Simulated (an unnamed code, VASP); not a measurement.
**Two plane-wave programs on GaAs2**

File INCAR:

```
ALGO = Normal
EDIFF = 1E-6
EDIFFG = -0.08
ENCUT = 600
GGA = PE
IBRION = 2
ISIF = 3
ISMEAR = 0
LASPH = T
LCHARG = F
LREAL = F
LWAVE = F
NELM = 80
NSW = 36
PREC = Accurate
SIGMA = 0.2
```

Contents of KPOINTS:

```
k-points
0
Gamma
  5 5 2
```

POSCAR

```
GaAs2
1.0
    4.0000000000      0.0000000000      0.0000000000
   -2.0000000000      3.4641016200      0.0000000000
    0.0000000000      0.0000000000      8.9000000000
Ga As
2 4
Direct
    0.3333333300      0.6666666700      0.1300000000
    0.6666666700      0.3333333300      0.8700000000
    0.6666666700      0.3333333300      0.5700000000
    0.3333333300      0.6666666700      0.4300000000
    0.6666666700      0.3333333300      0.1700000000
    0.3333333300      0.6666666700      0.8300000000
```

Input for the unnamed code:

```yaml
crystal:
  lattice:
    - [4.0, 0.0, 0.0]
    - [-2.0, 3.46410162, 0.0]
    - [0.0, 0.0, 8.9]
  atoms:
    - { symbol: Ga, position: [0.33333333, 0.66666667, 0.13] }
    - { symbol: Ga, position: [0.66666667, 0.33333333, 0.87] }
    - { symbol: As, position: [0.66666667, 0.33333333, 0.57] }
    - { symbol: As, position: [0.33333333, 0.66666667, 0.43] }
    - { symbol: As, position: [0.66666667, 0.33333333, 0.17] }
    - { symbol: As, position: [0.33333333, 0.66666667, 0.83] }
basis:
  ecutwfc: 420
kpoints:
  mp_grid: { grid: [5, 5, 2] }
hamiltonian:
  xc: pbe
scf:
  occupations: { method: gaussian, width: 0.2 }
  lower_state_search: "off"
output:
  forces: true
  stress: true
  eigenvalues: true
relax:
  adjacent_minimum: "off"
  f_tol: 0.08
  max_steps: 16
  cell: { stress_tol: 0.8 }
```

Alike in both runs: task relaxation of cell and atoms; functional PBE; k mesh 5 × 5 × 2; occupations gaussian, width 0.2 eV; no spin polarisation.

```csv
,VASP,unnamed code
version,VASP 6.6.1,unnamed code
potentials or method,"VASP PAW PBE potentials, release 64 (Ga_d, As)","scalar-relativistic, plane waves, PAW"
plane-wave cutoff (eV),600,420
valence electrons in the cell,46,86
```

The unnamed code gave:

```
gap on the k mesh at the Fermi level, each at its own relaxed structure (eV)  : none
relaxed volume (Å³/atom)                                                      : 25.02
relaxed length of the cell vector where the two differ most in proportion (Å) : 11.060
```

**Question.** What did VASP give for the same quantities?

**Answer.** gap on the k mesh at the Fermi level, each at its own relaxed structure (eV): none; relaxed volume (Å³/atom): 24.74; relaxed length of the cell vector where the two differ most in proportion (Å): 10.950.

A gap of «none» marks a metal or a gap that the smearing closes. VASP's potentials hold 46 valence electrons a cell and the unnamed code's 86, so a difference there can come from the potentials and not from the codes.

The k mesh is coarse, so the values compare programs but aren't converged. Noted on VASP's run: the volume moved by over 15 %.

Time and hardware:

|  | unnamed code | VASP |
| --- | --- | --- |
| wall time | 66 s | not given |
| run on | 1 thread | 1 core |
| processor | Intel Xeon Platinum 8488C (Sapphire Rapids) | Intel Xeon Platinum 8375C (Ice Lake) |
| launch command | `dft run input.yaml --threads 1 --pin off --max-ram 2560MiB --backend cpu --events-out ev --progress --plain --runs-dir out` | `mpirun -np 1 vasp_std > vasp.out` |

Each run was timed once on a shared host, so it is rough. The unnamed code's time covers its whole relaxation, of 14 steps. The unnamed code was a development build.
